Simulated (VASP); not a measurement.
CoO:

```
Co O
1.0
    -1.50800    1.50800    2.10725
     1.50800   -1.50800    2.10725
     1.50800    1.50800   -2.10725
Co O
1 1
Direct
  0.00000 0.00000 0.00000
  0.50000 0.50000 0.00000
```

Base run:

```yaml
Program: VASP 6.6.1
Functional: PBEsol
Potentials_or_basis: VASP PAW PBE potentials, release 64 (Co_sv, O)
Cutoff: 700 eV
k_mesh: 10 × 10 × 10
Occupations: fermi-dirac, width 0.05 eV
Spin: collinear spin, ferromagnetic start
Starting_moments: "[3.0, 0.0] μB"
Fixed_moment: 3 μB
```

Its results: pressure -9.7 GPa; site moments Co +2.56; O +0.33 μB.

Task: The run is repeated on the same cell with these changes: fixed moment from 3 μB to 0.5 μB; moments at the start from [3.0, 0.0] to [0.5, 0.0]. What comes out?

Result: Pressure -27.2 GPa; site moments Co +0.49; O -0.01 μB.

Caveats: the cell stands under tension; the PAW data sets were made with another functional, which shifts forces and pressure a little; the total moment is fixed, so each spin has its own Fermi level and the state may be an excited one; a cell with one magnetic atom can't hold antiferromagnetic order, which such compounds often take.

Timing: of two timed runs behind this (PBEsol single point; inputs of 2 atoms), the shorter needed 92 s of wall time and the longer 3.3 min, on one MPI rank of Intel Xeon Platinum 8259CL (Skylake/Cascade Lake) or Intel Xeon Platinum 8488C (Sapphire Rapids). Launch command: `mpirun -np 1 vasp_std > vasp.out`. The hosts were shared with other jobs, which can slow a run.
